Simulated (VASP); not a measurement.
# Sr (Pm-3m) in VASP: further runs

The runs below take Sr through single point, with PBE, HSE06.

All numbers are computed with VASP 6.6.1; they aren't measurements. Logs are shortened: lines on timing, memory, paths and dates and some standing lists are left out, and cuts for length are marked.

## (1) The cell of the first run

Symmetry: Pm-3m, No. 221, cubic system. The conventional cell has a = 3.873 Å, b = 3.873 Å, c = 3.873 Å, α = 90.00°, β = 90.00°, γ = 90.00°. Within 5.1 Å of Sr (site symmetry m-3m) lie 6 Sr at 3.87 Å.

This isn't the form of Sr at room conditions, which is fcc.

## (2) Single point, PBE

File INCAR:

```
PREC     = Accurate       # precision mode
ENCUT    = 500            # plane-wave cutoff, eV
EDIFF    = 1E-6           # SCF threshold, eV
ISMEAR   = -1             # smearing method
SIGMA    = 0.1            # smearing width, eV
LREAL    = F              # projectors in reciprocal space
LASPH    = T              # aspherical terms in the spheres
NELM     = 120            # most SCF steps
ALGO     = Normal         # electronic algorithm
ISIF     = 2              # what is computed and relaxed
LWAVE    = F              # write WAVECAR
LCHARG   = T              # write CHGCAR
GGA      = PE             # functional
LELF     = T              # ELF
LVHAR    = T            
NBANDS   = 11             # bands
GGA_COMPAT= F
```

File KPOINTS:

```
Automatic mesh
0
Gamma
  4 4 4
```

File POSCAR:

```
Sr
1.0
    3.8729437865      0.0000000000      0.0000000000
    0.0000000000      3.8729437865      0.0000000000
    0.0000000000      0.0000000000      3.8729437865
Sr
1
Direct
    0.0000000000      0.0000000000      0.0000000000
```

Potentials or basis: VASP PAW PBE potentials, release 64 (Sr_sv).

On the command line:

```console
cat potpaw_PBE.64/Sr_sv/POTCAR > POTCAR
mpirun -np 1 vasp_std > vasp.out
```

OUTCAR:

```text
PREC = Accurate
   ENCUT = 500
   EDIFF = 1E-6
   ISMEAR = -1
   LREAL = F
   LASPH = T
   NELM = 120
   ISIF = 2
   GGA = PE

 ion  position               nearest neighbor table
   1  0.000  0.000  0.000-

  LATTYP: Found a simple cubic cell.
 ALAT       =     3.8729437865

  Lattice vectors:

 A1 = (   3.8729437865,   0.0000000000,   0.0000000000)
 A2 = (   0.0000000000,   3.8729437865,   0.0000000000)
 A3 = (   0.0000000000,   0.0000000000,   3.8729437865)

Analysis of symmetry for initial positions (statically):
=====================================================================
 Subroutine PRICEL returns:
 Original cell was already a primitive cell.

 Routine SETGRP: Setting up the symmetry group for a
 simple cubic supercell.

 Subroutine GETGRP returns: Found 48 space group operations
 (whereof 48 operations were pure point group operations)
 out of a pool of 48 trial point group operations.

The static configuration has the point symmetry O_h .

Analysis of symmetry for dynamics (positions and initial velocities):
=====================================================================
 Subroutine PRICEL returns:
 Original cell was already a primitive cell.

 Routine SETGRP: Setting up the symmetry group for a
 simple cubic supercell.

 Subroutine GETGRP returns: Found 48 space group operations
 (whereof 48 operations were pure point group operations)
 out of a pool of 48 trial point group operations.

The dynamic configuration has the point symmetry O_h .

 Subroutine INISYM returns: Found 48 space group operations
 (whereof 48 operations are pure point group operations),
 and found     1 'primitive' translations

----------------------------------------------------------------------------------------

                                     Primitive cell

  volume of cell :      58.0930

  direct lattice vectors                    reciprocal lattice vectors
     3.872943787  0.000000000  0.000000000     0.258201527  0.000000000  0.000000000
     0.000000000  3.872943787  0.000000000     0.000000000  0.258201527  0.000000000
     0.000000000  0.000000000  3.872943787     0.000000000  0.000000000  0.258201527

  length of vectors
     3.872943787  3.872943787  3.872943787     0.258201527  0.258201527  0.258201527

  position of ions in fractional coordinates (direct lattice)
     0.000000000  0.000000000  0.000000000

  ion indices of the primitive-cell ions
   primitive index   ion index
                 1           1

----------------------------------------------------------------------------------------

 KPOINTS: Automatic mesh

Automatic generation of k-mesh.
 Grid dimensions read from file:
 generate k-points for:    4    4    4

 Generating k-lattice:

  Cartesian coordinates                     Fractional coordinates (reciprocal lattice)
     0.064550382  0.000000000  0.000000000     0.250000000  0.000000000  0.000000000
     0.000000000  0.064550382  0.000000000     0.000000000  0.250000000  0.000000000
     0.000000000  0.000000000  0.064550382     0.000000000  0.000000000  0.250000000

  Length of vectors
     0.064550382  0.064550382  0.064550382

  Shift w.r.t. Gamma in fractional coordinates (k-lattice)
     0.000000000  0.000000000  0.000000000

 Subroutine IBZKPT returns following result:
 ===========================================

 Found     10 irreducible k-points:

 Following reciprocal coordinates:
            Coordinates               Weight
  0.000000  0.000000  0.000000      1.000000
  0.250000  0.000000  0.000000      6.000000
  0.500000  0.000000  0.000000      3.000000
  0.250000  0.250000  0.000000     12.000000
  0.500000  0.250000  0.000000     12.000000
  0.500000  0.500000  0.000000      3.000000
  0.250000  0.250000  0.250000      8.000000
  0.500000  0.250000  0.250000     12.000000
  0.500000  0.500000  0.250000      6.000000
  0.500000  0.500000  0.500000      1.000000
   k-points           NKPTS =     10   k-points in BZ     NKDIM =     10   number of bands    NBANDS=     11
   number of dos      NEDOS =    301   number of ions     NIONS =      1
   total plane-waves  NPLWV =  21952
   dimension x,y,z NGX =    28 NGY =   28 NGZ =   28
   dimension x,y,z NGXF=    56 NGYF=   56 NGZF=   56
   ions per type =               1
   NGX,Y,Z   is equivalent  to a cutoff of  12.02, 12.02, 12.02 a.u.
   NGXF,Y,Z  is equivalent  to a cutoff of  24.04, 24.04, 24.04 a.u.
 SYSTEM =  unknown system
   PREC   = accura    normal or accurate (medium, high low for compatibility)
   ISTART =      0    job   : 0-new  1-cont  2-samecut
   ICHARG =      2    charge: 1-file 2-atom 10-const
   ISPIN  =      1    spin polarized calculation?
   LNONCOLLINEAR =      F non collinear calculations
   LSORBIT =      F    spin-orbit coupling
   LASPH  =      T    aspherical Exc in radial PAW
   ENCUT  =  500.0 eV  36.75 Ry    6.06 a.u.   7.06  7.06  7.06*2*pi/ulx,y,z
   NELM   =    120;   NELMIN=  2; NELMDL= -5     # of ELM steps
   EDIFF  = 0.1E-05   stopping-criterion for ELM
   LREAL  =      F    real-space projection
   EDIFFG = 0.1E-04   stopping-criterion for IOM
   NSW    =      0    number of steps for IOM
   IBRION =     -1    ionic relax: 0-MD 1-quasi-New 2-CG
   NFREE  =      0    steps in history (QN), initial steepest desc. (CG)
   ISIF   =      2    stress and relaxation
   ISYM   =      2    0-nonsym 1-usesym 2-fastsym
   POTIM  = 0.5000    time-step for ionic-motion
   TEBEG  =    0.0;   TEEND  =   0.0 temperature during run
   PSTRESS=    0.0 pullay stress
   NELECT =      10.0000    total number of electrons
   NUPDOWN=      -1.0000    fix difference up-down
   EMIN   =  10.00;   EMAX   =-10.00  energy-range for DOS
   EFERMI =   0.00;   METHOD = LEGACY
   ISMEAR =    -1;   SIGMA  =   0.10  broadening in eV -4-tet -1-fermi 0-gaus
   EFERMI_NEDOS =   21; number of points for ismear=-14 and -15
   IALGO  =     38    algorithm
   IMIX   =      4    mixing-type and parameters
     AMIX     =   0.40;   BMIX     =  1.00
     AMIX_MAG =   1.60;   BMIX_MAG =  1.00
  volume/ion in A,a.u.               =      58.09       392.03
  Fermi-wavevector in a.u.,A,eV,Ry     =   0.910682  1.720940 11.283890  0.829343
  Thomas-Fermi vector in A             =   2.034873
   LORBIT       =      0    0 simple, 1 ext, 2 COOP (PROOUT), +10 PAW based schemes
   GGA     = PE    functional components
   LHFCALC =     F    Hartree Fock is set to
   AEXX    =    0.0000 exact exchange contribution
   IVDW    =     0    specifies the selected vdW correction
   LEPSILON=     F    determine dielectric tensor
   LRPA    =     F    only Hartree local field effects (RPA)
 non-spin polarized calculation
  energy-cutoff  :      500.00
  volume of cell :       58.09
 maximum number of plane-waves:      1498
   NGX = 15   NGY = 15   NGZ = 15

 number of electron      10.0000001 magnetization

 Free energy of the ion-electron system (eV)
  ---------------------------------------------------
  ext. energy  EPLUGINS =         0.00000000
  ---------------------------------------------------
  free energy    TOTEN  =        -1.22081267 eV

  energy without entropy =       -1.15093115  energy(sigma->0) =       -1.18587191

 E-fermi :   1.1508     XC(G=0):  -7.1675

 val. band max:        1.0644184852   @ k =   0.5000   0.0000   0.0000
 cond. band min:       1.1611586841   @ k =   0.5000   0.2500   0.2500
 fundamental gap:      0.0967401989
 Fermi energy:         1.1507969913

 k-point     1 :       0.0000    0.0000    0.0000
  band No.  band energies     occupation
      1     -35.5649      2.00000
      2     -17.4239      2.00000
      3     -17.4239      2.00000
      4     -17.4239      2.00000
      5      -2.1223      2.00000
      6       1.9912      0.00045
      7       1.9912      0.00045
      8       6.1400      0.00000
      9       6.1400      0.00000
     10       6.1400      0.00000
     11       8.5282      0.00000

 k-point     2 :       0.2500    0.0000    0.0000
  band No.  band energies     occupation
      1     -35.5566      2.00000
      2     -17.5579      2.00000
      3     -17.4125      2.00000
      4     -17.4125      2.00000
      5      -1.3681      2.00000
      6       2.0993      0.00015
      7       2.2462      0.00003
      8       5.0119      0.00000
      9       5.0119      0.00000
     10       6.2317      0.00000
     11       6.7803      0.00000

 k-point     3 :       0.5000    0.0000    0.0000
  band No.  band energies     occupation
      1     -35.5482      2.00000
      2     -17.6874      2.00000
      3     -17.4011      2.00000
      4     -17.4011      2.00000
      5       0.0329      1.99997
      6       1.0644      1.40690
      7       2.5483      0.00000
      8       4.3347      0.00000
      9       4.3347      0.00000
     10       6.3275      0.00000
     11       7.3648      0.00000

 k-point     4 :       0.2500    0.2500    0.0000
  band No.  band energies     occupation
      1     -35.5484      2.00000
      2     -17.5470      2.00000
      3     -17.5402      2.00000
      4     -17.4014      2.00000
      5      -0.6536      2.00000
      6       2.1956      0.00006
      7       2.6603      0.00000
      8       3.8515      0.00000
      9       5.0462      0.00000
     10       5.3696      0.00000
     11       7.7051      0.00000

 k-point     5 :       0.5000    0.2500    0.0000
  band No.  band energies     occupation
      1     -35.5401      2.00000
      2     -17.6705      2.00000
      3     -17.5293      2.00000
      4     -17.3903      2.00000
      5       0.8723      1.88372
      6       0.9767      1.70171
      7       3.0449      0.00000
      8       3.7590      0.00000
      9       4.5333      0.00000
     10       5.4010      0.00000
     11       7.3594      0.00000

 k-point     6 :       0.5000    0.5000    0.0000
  band No.  band energies     occupation
      1     -35.5319      2.00000
      2     -17.6536      2.00000
      3     -17.6536      2.00000
      4     -17.3794      2.00000
      5       0.8270      1.92451
      6       1.9670      0.00057
      7       3.4904      0.00000
      8       3.4904      0.00000
      9       4.7578      0.00000
     10       4.7578      0.00000
     11       7.2013      0.00000

 k-point     7 :       0.2500    0.2500    0.2500
  band No.  band energies     occupation
      1     -35.5402      2.00000
      2     -17.5362      2.00000
      3     -17.5267      2.00000
      4     -17.5267      2.00000
      5      -0.0081      1.99998
      6       2.7570      0.00000
      7       2.7570      0.00000
      8       3.8285      0.00000
      9       4.2245      0.00000
     10       4.2245      0.00000
     11       8.7096      0.00000

 k-point     8 :       0.5000    0.2500    0.2500
  band No.  band energies     occupation
      1     -35.5320      2.00000
      2     -17.6543      2.00000
      3     -17.5189      2.00000
      4     -17.5131      2.00000
      5       1.1612      0.94824
      6       1.6796      0.01006
      7       2.7850      0.00000
      8       3.6485      0.00000
      9       4.3240      0.00000
     10       5.3106      0.00000
     11       7.5138      0.00000

 k-point     9 :       0.5000    0.5000    0.2500
  band No.  band energies     occupation
      1     -35.5239      2.00000
      2     -17.6379      2.00000
      3     -17.6379      2.00000
      4     -17.5026      2.00000
      5       1.2407      0.57838
      6       2.4453      0.00000
      7       2.4453      0.00000
      8       3.3445      0.00000
      9       5.7115      0.00000
     10       5.7115      0.00000
     11       7.3368      0.00000

 k-point    10 :       0.5000    0.5000    0.5000
  band No.  band energies     occupation
      1     -35.5159      2.00000
      2     -17.6222      2.00000
      3     -17.6222      2.00000
      4     -17.6222      2.00000
      5       1.8319      0.00220
      6       1.8319      0.00220
      7       1.8319      0.00220
      8       5.7393      0.00000
      9       6.2747      0.00000
     10       6.2747      0.00000
     11       6.2747      0.00000

------------------------ aborting loop because EDIFF is reached ----------------------------------------

  FORCE on cell =-STRESS in cart. coord.  units (eV):
  Direction    XX          YY          ZZ          XY          YZ          ZX
  --------------------------------------------------------------------------------------
  -------------------------------------------------------------------------------------
  Total        0.1082037      0.1082037      0.1082037     -0.0000000     -0.0000000      0.0000000
  in kB        2.9842071      2.9842071      2.9842071     -0.0000000     -0.0000000      0.0000000
  external PRESSURE =       2.9842071 kB  Pullay stress =       0.0000000 kB

 VOLUME and BASIS-vectors are now :
 -----------------------------------------------------------------------------
  energy-cutoff  :      500.00
  volume of cell :       58.09
      direct lattice vectors                 reciprocal lattice vectors
     3.872943787  0.000000000  0.000000000     0.258201527  0.000000000  0.000000000
     0.000000000  3.872943787  0.000000000     0.000000000  0.258201527  0.000000000
     0.000000000  0.000000000  3.872943787     0.000000000  0.000000000  0.258201527

 POSITION                                       TOTAL-FORCE (eV/Angst)
 -----------------------------------------------------------------------------------
      0.00000      0.00000      0.00000         0.000000      0.000000      0.000000
 -----------------------------------------------------------------------------------
    total drift:                               -0.000000      0.000000     -0.000000

  FREE ENERGIE OF THE ION-ELECTRON SYSTEM (eV)
  ---------------------------------------------------
  free  energy   TOTEN  =        -1.2208126749 eV

  energy  without entropy=       -1.1509311516  energy(sigma->0) =       -1.18587191
```

Wall time 12 s (1 thread of Intel Xeon 8259CL, shared host); peak memory 0.15 GiB.

Results:

```yaml
Free_energy: -1.2208 eV
Pressure: 0.3 GPa
Band_gap_on_the_k_mesh: zero (bands 5 and 6 overlap by 0.86 eV)
```

Caveat: the k points lie up to 0.41 Å⁻¹ apart, too coarse for converged energies and pressures of a metal.

## (3) Single point, HSE06

POSCAR is that of step 2.

File INCAR.step1:

```
SYSTEM = Sr
PREC = Accurate
ENCUT = 400
EDIFF = 1E-5
ISMEAR = -1
SIGMA = 0.1
LREAL = .FALSE.
LASPH = .TRUE.
NELM = 120
ALGO = Normal
ISIF = 2
LWAVE = .TRUE.
GGA = PE
NBANDS = 11
GGA_COMPAT = .FALSE.
```

File INCAR.step2:

```
SYSTEM = Sr
PREC = Accurate
ENCUT = 400
EDIFF = 1E-6
ISMEAR = -1
SIGMA = 0.1
LREAL = .FALSE.
LASPH = .TRUE.
NELM = 120
ALGO = Normal
ISIF = 2
LWAVE = .FALSE.
LCHARG = .TRUE.
GGA = PE
LHFCALC = .TRUE.
HFSCREEN = 0.2079
PRECFOCK = Normal
LELF = .TRUE.
LVHAR = .TRUE.
ISTART = 1
NBANDS = 11
GGA_COMPAT = .FALSE.
```

File KPOINTS:

```
regular mesh
0
G
  4 4 4
  0 0 0
```

Potentials or basis: VASP PAW PBE potentials, release 64 (Sr_sv).

On the command line:

```console
cat potpaw_PBE.64/Sr_sv/POTCAR > POTCAR
cp INCAR.step1 INCAR
mpirun -np 1 vasp_std > vasp.out
cp INCAR.step2 INCAR
mpirun -np 1 vasp_std > vasp.out
```

Wall time 4.8 min (1 thread of Intel Xeon 8259CL, shared host); peak memory 0.26 GiB.

It converged, with:

- Free energy: -1.1601 eV
- Pressure: 0.7 GPa
- Band gap on the k mesh: zero (bands 5 and 6 overlap by 1.35 eV)

Levels at points of the mesh, in eV from the Fermi level:
| k point | band 1 | band 2 | band 3 | band 4 | band 5 | band 6 | band 7 | band 8 | band 9 | band 10 |
| --- | --- | --- | --- | --- | --- | --- | --- | --- | --- | --- |
| (0.00, 0.00, 0.00) | -39.74 | -20.30 | -20.30 | -20.30 | -3.91 | 1.32 | 1.32 | 5.77 | 5.77 | 5.77 |
| (0.50, 0.00, 0.00) | -39.72 | -20.58 | -20.27 | -20.27 | -1.21 | -0.32 | 1.94 | 3.79 | 3.79 | 5.98 |
| (0.50, 0.50, 0.00) | -39.71 | -20.54 | -20.54 | -20.25 | -0.26 | 1.15 | 2.51 | 2.51 | 4.27 | 4.27 |
| (0.50, 0.50, 0.50) | -39.69 | -20.50 | -20.50 | -20.50 | 1.03 | 1.03 | 1.03 | 4.86 | 5.53 | 5.53 |

Caveat: the k points lie up to 0.41 Å⁻¹ apart, too coarse for converged energies and pressures of a metal; the PAW data sets were made with another functional, which shifts forces and pressure a little.

The gap in the log of VASP goes by the Fermi energy; the results here count the filled bands.